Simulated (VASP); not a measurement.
# W (Fm-3m) in VASP: relaxation of cell and atoms with r2SCAN+D4

Aim: the relaxation of cell and atoms of W with r2SCAN+D4.

All numbers are computed with VASP 6.6.1; they aren't measurements. Logs are shortened: lines on timing, memory, paths and dates and some standing lists are left out, and cuts for length are marked.

## Step 1: The cell of the first run

Symmetry: Fm-3m, No. 225, cubic system. Conventional cell: a = 4.013 Å, b = 4.013 Å, c = 4.013 Å, α = 90.00°, β = 90.00°, γ = 90.00°. Within 3.7 Å of W (site symmetry m-3m) lie 12 W at 2.84 Å.

This isn't the form of W at room conditions, which is bcc.

## Step 2: Relaxation of cell and atoms, r2SCAN+D4

Contents of POSCAR:

```
W
1.0
    0.0000000000      2.0062760965      2.0062760965
    2.0062760965      0.0000000000      2.0062760965
    2.0062760965      2.0062760965      0.0000000000
W
1
Direct
    0.0000000000      0.0000000000      0.0000000000
```

Contents of INCAR.step1:

```
  PREC = Accurate
  ENCUT = 550
  ISMEAR = -1
  SIGMA = 0.1
  LREAL = False
  LASPH = True
  NELM = 120
  GGA = PE
  ALGO = Normal
  EDIFF = 1E-5
  LWAVE = True
  LCHARG = False
  GGA_COMPAT = False
  IBRION = 2
  ISIF = 3
  EDIFFG = -0.005
  NELMIN = 4
  NSW = 100
```

Contents of INCAR.step2:

```
  PREC = Accurate
  ENCUT = 550
  EDIFF = 1E-7
  ISMEAR = -1
  SIGMA = 0.1
  LREAL = False
  LASPH = True
  NELM = 120
  ALGO = Normal
  ISIF = 3
  LWAVE = False
  LCHARG = False
  METAGGA = R2SCAN
  LMIXTAU = True
  IVDW = 13
  VDW_S6 = 1.0
  VDW_S8 = 0.6018749
  VDW_A1 = 0.51559235
  VDW_A2 = 5.77342911
  IBRION = 2
  NSW = 80
  EDIFFG = -0.03
  ISTART = 1
  GGA_COMPAT = False
  NELMIN = 4
```

Contents of KPOINTS:

```
regular mesh
0
Gamma
  10 10 10
```

Potentials or basis: VASP PAW PBE potentials, release 64 (W_sv).

Run with:

```
> cat potpaw_PBE.64/W_sv/POTCAR > POTCAR
> cp INCAR.step1 INCAR
> mpirun -np 1 vasp_std > vasp.out
> cp INCAR.step2 INCAR
> mpirun -np 1 vasp_std > vasp.out
```

OUTCAR:

```text
PREC = Accurate
   ENCUT = 550
   EDIFF = 1E-7
   ISMEAR = -1
   LREAL = False
   LASPH = True
   NELM = 120
   ISIF = 3
   METAGGA = R2SCAN
   IVDW = 13
   IBRION = 2
   NSW = 80
   EDIFFG = -0.03
   ISTART = 1
   NELMIN = 4

 ion  position               nearest neighbor table
   1  0.000  0.000  0.000-

  LATTYP: Found a face centered cubic cell.
 ALAT       =     4.0125521930

  Lattice vectors:

 A1 = (   0.0000000000,   2.0062760965,   2.0062760965)
 A2 = (   2.0062760965,   0.0000000000,   2.0062760965)
 A3 = (   2.0062760965,   2.0062760965,   0.0000000000)

Analysis of symmetry for initial positions (statically):
=====================================================================
 Subroutine PRICEL returns:
 Original cell was already a primitive cell.

 Routine SETGRP: Setting up the symmetry group for a
 face centered cubic supercell.

 Subroutine GETGRP returns: Found 48 space group operations
 (whereof 48 operations were pure point group operations)
 out of a pool of 48 trial point group operations.

The static configuration has the point symmetry O_h .

Analysis of symmetry for dynamics (positions and initial velocities):
=====================================================================
 Subroutine PRICEL returns:
 Original cell was already a primitive cell.

 Routine SETGRP: Setting up the symmetry group for a
 face centered cubic supercell.

 Subroutine GETGRP returns: Found 48 space group operations
 (whereof 48 operations were pure point group operations)
 out of a pool of 48 trial point group operations.

The dynamic configuration has the point symmetry O_h .

 Subroutine INISYM returns: Found 48 space group operations
 (whereof 48 operations are pure point group operations),
 and found     1 'primitive' translations

----------------------------------------------------------------------------------------

                                     Primitive cell

  volume of cell :      16.1511

  direct lattice vectors                    reciprocal lattice vectors
     0.000000000  2.006276097  2.006276097    -0.249217942  0.249217942  0.249217942
     2.006276097  0.000000000  2.006276097     0.249217942 -0.249217942  0.249217942
     2.006276097  2.006276097  0.000000000     0.249217942  0.249217942 -0.249217942

  length of vectors
     2.837302866  2.837302866  2.837302866     0.431658138  0.431658138  0.431658138

  position of ions in fractional coordinates (direct lattice)
     0.000000000  0.000000000  0.000000000

  ion indices of the primitive-cell ions
   primitive index   ion index
                 1           1

----------------------------------------------------------------------------------------

 KPOINTS: regular mesh

Automatic generation of k-mesh.
 Grid dimensions read from file:
 generate k-points for:   10   10   10

 Generating k-lattice:

  Cartesian coordinates                     Fractional coordinates (reciprocal lattice)
    -0.024921794  0.024921794  0.024921794     0.100000000  0.000000000  0.000000000
     0.024921794 -0.024921794  0.024921794     0.000000000  0.100000000  0.000000000
     0.024921794  0.024921794 -0.024921794     0.000000000  0.000000000  0.100000000

  Length of vectors
     0.043165814  0.043165814  0.043165814

  Shift w.r.t. Gamma in fractional coordinates (k-lattice)
     0.000000000  0.000000000  0.000000000

 Subroutine IBZKPT returns following result:
 ===========================================

 Found     47 irreducible k-points:

 Following reciprocal coordinates:
            Coordinates               Weight
  0.000000  0.000000  0.000000      1.000000
  0.100000  0.000000  0.000000      8.000000
  0.200000  0.000000  0.000000      8.000000
  0.300000  0.000000  0.000000      8.000000
  0.400000  0.000000  0.000000      8.000000
  0.500000  0.000000  0.000000      4.000000
[... 16 lines left out ...]
  0.300000  0.300000  0.000000      6.000000
  0.400000  0.300000  0.000000     24.000000
 [... further k-points ...]
   k-points           NKPTS =     47   k-points in BZ     NKDIM =     47   number of bands    NBANDS=     11
   number of dos      NEDOS =    301   number of ions     NIONS =      1
   total plane-waves  NPLWV =  13824
   dimension x,y,z NGX =    24 NGY =   24 NGZ =   24
   dimension x,y,z NGXF=    48 NGYF=   48 NGZF=   48
   ions per type =               1
   NGX,Y,Z   is equivalent  to a cutoff of  14.06, 14.06, 14.06 a.u.
   NGXF,Y,Z  is equivalent  to a cutoff of  28.12, 28.12, 28.12 a.u.
 SYSTEM =  unknown system
   PREC   = accura    normal or accurate (medium, high low for compatibility)
   ISTART =      1    job   : 0-new  1-cont  2-samecut
   ICHARG =      0    charge: 1-file 2-atom 10-const
   ISPIN  =      1    spin polarized calculation?
   LNONCOLLINEAR =      F non collinear calculations
   LSORBIT =      F    spin-orbit coupling
   LASPH  =      T    aspherical Exc in radial PAW
   ENCUT  =  550.0 eV  40.42 Ry    6.36 a.u.   5.43  5.43  5.43*2*pi/ulx,y,z
   NELM   =    120;   NELMIN=  4; NELMDL=  0     # of ELM steps
   EDIFF  = 0.1E-06   stopping-criterion for ELM
   LREAL  =      F    real-space projection
   EDIFFG = -.3E-01   stopping-criterion for IOM
   NSW    =     80    number of steps for IOM
   IBRION =      2    ionic relax: 0-MD 1-quasi-New 2-CG
   NFREE  =      1    steps in history (QN), initial steepest desc. (CG)
   ISIF   =      3    stress and relaxation
   ISYM   =      2    0-nonsym 1-usesym 2-fastsym
   POTIM  = 0.5000    time-step for ionic-motion
   TEBEG  =    0.0;   TEEND  =   0.0 temperature during run
   PSTRESS=    0.0 pullay stress
   NELECT =      14.0000    total number of electrons
   NUPDOWN=      -1.0000    fix difference up-down
   EMIN   =  10.00;   EMAX   =-10.00  energy-range for DOS
   EFERMI =   0.00;   METHOD = LEGACY
   ISMEAR =    -1;   SIGMA  =   0.10  broadening in eV -4-tet -1-fermi 0-gaus
   EFERMI_NEDOS =   21; number of points for ismear=-14 and -15
   IALGO  =     38    algorithm
   IMIX   =      4    mixing-type and parameters
     AMIX     =   0.40;   BMIX     =  1.00
     AMIX_MAG =   1.60;   BMIX_MAG =  1.00
  volume/ion in A,a.u.               =      16.15       108.99
  Fermi-wavevector in a.u.,A,eV,Ry     =   1.560930  2.949730 33.150636  2.436503
  Thomas-Fermi vector in A             =   2.664070
   LORBIT       =      0    0 simple, 1 ext, 2 COOP (PROOUT), +10 PAW based schemes
   METAGGA = R2SCAN    functional components
   LHFCALC =     F    Hartree Fock is set to
   AEXX    =    0.0000 exact exchange contribution
   IVDW    =    13    specifies the selected vdW correction
   LEPSILON=     F    determine dielectric tensor
   LRPA    =     F    only Hartree local field effects (RPA)
 conjugate gradient relaxation of ions
 non-spin polarized calculation
  energy-cutoff  :      550.00
  volume of cell :       16.15
 maximum number of plane-waves:       495
 NGX is ok and might be reduce to    24

--------------------------------------- Ionic step        1  -------------------------------------------

 number of electron      14.0000001 magnetization

 Free energy of the ion-electron system (eV)
  ---------------------------------------------------
  ext. energy  EPLUGINS =         0.00000000
  ---------------------------------------------------
  free energy    TOTEN  =       -50.80846659 eV

  energy without entropy =      -50.77007950  energy(sigma->0) =      -50.78927304

------------------------ aborting loop because EDIFF is reached ----------------------------------------

  DFT-D4 for vdW energy calculation

  Edisp (eV):   -0.21569

  FORCE on cell =-STRESS in cart. coord.  units (eV):
  Direction    XX          YY          ZZ          XY          YZ          ZX
  --------------------------------------------------------------------------------------
  -------------------------------------------------------------------------------------
  Total       0.11606     0.11606     0.11606     0.00000    -0.00000     0.00000
  in kB      11.51264    11.51264    11.51264     0.00000    -0.00000     0.00000
  external pressure =       11.51 kB  Pullay stress =        0.00 kB

 VOLUME and BASIS-vectors are now :
 -----------------------------------------------------------------------------
  energy-cutoff  :      550.00
  volume of cell :       16.15
      direct lattice vectors                 reciprocal lattice vectors
     0.000000000  2.006276097  2.006276097    -0.249217942  0.249217942  0.249217942
     2.006276097  0.000000000  2.006276097     0.249217942 -0.249217942  0.249217942
     2.006276097  2.006276097  0.000000000     0.249217942  0.249217942 -0.249217942
[... 40 lines left out ...]
 POSITION                                       TOTAL-FORCE (eV/Angst)
 -----------------------------------------------------------------------------------
      0.00000      0.00000      0.00000         0.000000     -0.000000     -0.000000
 -----------------------------------------------------------------------------------
    total drift:                                0.000000      0.000000     -0.000000

  FREE ENERGIE OF THE ION-ELECTRON SYSTEM (eV)
  ---------------------------------------------------
  free  energy   TOTEN  =       -51.0217800812 eV

  energy  without entropy=      -50.9829033713  energy(sigma->0) =      -51.00234173

--------------------------------------- Ionic step        3  -------------------------------------------

 number of electron      14.0000001 magnetization

 Free energy of the ion-electron system (eV)
  ---------------------------------------------------
  ext. energy  EPLUGINS =         0.00000000
  ---------------------------------------------------
  free energy    TOTEN  =       -50.80935456 eV

  energy without entropy =      -50.77085285  energy(sigma->0) =      -50.79010370

 E-fermi :  10.4886     XC(G=0): -14.8104

 val. band max:       10.4354755008   @ k =   0.5000   0.1000   0.0000
 cond. band min:      10.5742894926   @ k =   0.2000   0.1000   0.0000
 fundamental gap:      0.1388139918
 Fermi energy:        10.4886006378

 k-point     1 :       0.0000    0.0000    0.0000
  band No.  band energies     occupation
      1     -65.0948      2.00000
      2     -28.0119      2.00000
      3     -28.0119      2.00000
      4     -28.0119      2.00000
      5       0.9621      2.00000
      6       9.9017      1.99436
      7       9.9017      1.99436
      8       9.9017      1.99436
      9      13.3441      0.00000
     10      13.3441      0.00000
     11      23.8865      0.00000

 k-point     2 :       0.1000    0.0000    0.0000
  band No.  band energies     occupation
      1     -65.0828      2.00000
      2     -28.1418      2.00000
      3     -28.0283      2.00000
      4     -28.0283      2.00000
      5       1.4199      2.00000
      6       9.5534      1.99983
      7      10.1062      1.95725
      8      10.1062      1.95725
      9      13.1656      0.00000
     10      13.1656      0.00000
     11      24.7831      0.00000
[... 295 lines left out ...]
 k-point    24 :       0.4000    0.3000    0.0000
  band No.  band energies     occupation
      1     -64.9594      2.00000
      2     -28.9865      2.00000
      3     -28.4060      2.00000
      4     -28.3642      2.00000
      5       5.2249      2.00000
      6       6.4881      2.00000
      7      10.3600      1.56698
      8      13.4174      0.00000
      9      14.9016      0.00000
     10      15.7137      0.00000
     11      25.0194      0.00000

 [... further k-points ...]

------------------------ aborting loop because EDIFF is reached ----------------------------------------

  DFT-D4 for vdW energy calculation

  Edisp (eV):   -0.21500

  FORCE on cell =-STRESS in cart. coord.  units (eV):
  Direction    XX          YY          ZZ          XY          YZ          ZX
  --------------------------------------------------------------------------------------
  -------------------------------------------------------------------------------------
  Total       0.00209     0.00209     0.00209    -0.00000    -0.00000     0.00000
  in kB       0.20665     0.20665     0.20665    -0.00000    -0.00000     0.00000
  external pressure =        0.21 kB  Pullay stress =        0.00 kB

 VOLUME and BASIS-vectors are now :
 -----------------------------------------------------------------------------
  energy-cutoff  :      550.00
  volume of cell :       16.21
      direct lattice vectors                 reciprocal lattice vectors
     0.000000000  2.008764193  2.008764193    -0.248909256  0.248909256  0.248909256
     2.008764193 -0.000000000  2.008764193     0.248909256 -0.248909256  0.248909256
     2.008764193  2.008764193 -0.000000000     0.248909256  0.248909256 -0.248909256

 POSITION                                       TOTAL-FORCE (eV/Angst)
 -----------------------------------------------------------------------------------
      0.00000      0.00000      0.00000         0.000000      0.000000     -0.000000
 -----------------------------------------------------------------------------------
    total drift:                               -0.000000      0.000000      0.000000

  FREE ENERGIE OF THE ION-ELECTRON SYSTEM (eV)
  ---------------------------------------------------
  free  energy   TOTEN  =       -51.0243567510 eV

  energy  without entropy=      -50.9858550418  energy(sigma->0) =      -51.00510590

 reached required accuracy - stopping structural energy minimisation
```

Run time: 99 s. Hardware: 1 thread of Intel Xeon 8481C, shared host; peak memory 0.15 GiB.

What came out:

| Property | Result |
| --- | --- |
| Free energy | -51.0244 eV |
| Relaxed volume | 16.21 Å³/atom |
| Relaxed cell | a = 2.841 Å, b = 2.841 Å, c = 2.841 Å, α = 60.00°, β = 60.00°, γ = 60.00° |
| Space group after relaxing (to 0.1 Å) | Fm-3m (No. 225) |
| Energy gained by relaxing | 0.2 meV/atom |
| Ionic steps | 3 |
| Pressure after relaxing | 0.0 GPa |
| Band gap on the k mesh | zero (bands 7 and 8 overlap by 3.69 eV) |
| Dispersion energy per atom | -0.215 eV |

The path:
| step | energy change (eV) | largest force (eV/Å) | pressure (GPa) | volume (Å³) |
| --- | --- | --- | --- | --- |
| 1 | 0.0000 | 0.0000 | 1.15 | 16.15 |
| 2 | 0.0024 | 0.0000 | -3.83 | 16.42 |
| 3 | -0.0002 | 0.0000 | 0.02 | 16.21 |

Final structure:
```cif
data_structure
_symmetry_space_group_name_H-M 'P 1'
_symmetry_Int_Tables_number 1
_cell_length_a 2.8408
_cell_length_b 2.8408
_cell_length_c 2.8408
_cell_angle_alpha 60.000
_cell_angle_beta 60.000
_cell_angle_gamma 60.000
_cell_volume 16.21
loop_
_atom_site_label
_atom_site_type_symbol
_atom_site_fract_x
_atom_site_fract_y
_atom_site_fract_z
_atom_site_occupancy
W1 W 0.00000 0.00000 0.00000 1
```

Caveat: the PAW data sets were made with another functional, which shifts forces and pressure a little; spin-orbit coupling is left out, which moves the levels of the heavy elements.

The gap in the log of VASP goes by the Fermi energy; the results here count the filled bands.